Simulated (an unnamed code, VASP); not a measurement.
# Ge: VASP beside the unnamed code

The input INCAR:

```
SYSTEM = Ge
PREC     = Accurate       ! precision mode
ENCUT    = 600            ! plane-wave cutoff, eV
EDIFF    = 1E-6           ! SCF threshold, eV
ISMEAR   = 0              ! smearing method
SIGMA    = 0.1            ! smearing width, eV
LREAL    = .False.        ! projectors in reciprocal space
LASPH    = .True.         ! aspherical terms in the spheres
NELM     = 60             ! most SCF steps
ALGO     = Fast           ! electronic algorithm
ISIF     = 3              ! what is computed and relaxed
LWAVE    = .False.        ! write WAVECAR
LCHARG   = .False.        ! write CHGCAR
GGA      = PS             ! functional
IBRION   = 2              ! ionic algorithm
NSW      = 80             ! ionic steps
EDIFFG   = -0.05          ! ionic threshold
```

The input KPOINTS:

```
Automatic mesh
0
Gamma
  12 12 6
  0 0 0
```

Contents of POSCAR:

```
Ge
1.0
    2.3570349732      0.0000000000      0.0000000000
   -1.1785174866      2.0412521644      0.0000000000
    0.0000000000      0.0000000000      3.7263612280
Ge
2
Direct
    0.3333333333      0.6666666667      0.2500000000
    0.6666666667      0.3333333333      0.7500000000
```

Input for the unnamed code:

```yaml
crystal:
  lattice:
    - [2.3570349732, 0.0, 0.0]
    - [-1.1785174866, 2.0412521644, 0.0]
    - [0.0, 0.0, 3.726361228]
  atoms:
    - { symbol: Ge, position: [0.3333333333, 0.6666666667, 0.25] }
    - { symbol: Ge, position: [0.6666666667, 0.3333333333, 0.75] }
basis:
  ecutwfc: 420
kpoints:
  mp_grid: { grid: [12, 12, 6] }
hamiltonian:
  xc: pbesol
scf:
  occupations: { method: gaussian, width: 0.1 }
output:
  forces: true
  stress: true
  eigenvalues: true
relax:
  adjacent_minimum: "off"
  f_tol: 0.05
  max_steps: 60
  cell: { stress_tol: 0.5 }
```

Alike in both runs: task relaxation of cell and atoms; functional PBEsol; k mesh 12 × 12 × 6; occupations gaussian, width 0.1 eV; no spin polarisation.

```csv
,VASP,unnamed code
version,VASP 6.6.1,unnamed code
potentials or method,"VASP PAW PBE potentials, release 64 (Ge_d), cutoff 600 eV","scalar-relativistic, plane waves, PAW"
valence electrons in the cell,28,28
```

The unnamed code gave:

```
gap on the k mesh at the Fermi level, each at its own relaxed structure (eV) : none
relaxed volume (Å³/atom)                                                     : 18.26
relaxed length of the cell vector where the two differ most in proportion (Å)              : 4.735
```

Task: Estimate VASP's values.

Result: gap on the k mesh at the Fermi level, each at its own relaxed structure (eV): none; relaxed volume (Å³/atom): 18.34; relaxed length of the cell vector where the two differ most in proportion (Å): 4.763.

VASP's potentials were made for PBE, not for PBEsol. A gap of «none» marks a metal or a gap that the smearing closes.

Noted on VASP's run: the volume moved by over 15 %.

How long it took:

|  | VASP | unnamed code |
| --- | --- | --- |
| wall time | not given | 19 s |
| run on | 1 core | 1 thread |
| processor | Intel Xeon 8259CL | Intel Xeon Platinum 8488C (Sapphire Rapids) |
| launch command | `mpirun -np 1 vasp_std > vasp.out` | `dft run input.yaml --threads 1 --pin off --max-ram 2560MiB --backend cpu --events-out ev --progress --plain --runs-dir out` |

Each time is that of a single run on a host shared with other jobs, which can slow it. The unnamed code's time covers its whole relaxation, of 13 steps. The unnamed code was a development build. These times show the scale of the cost.
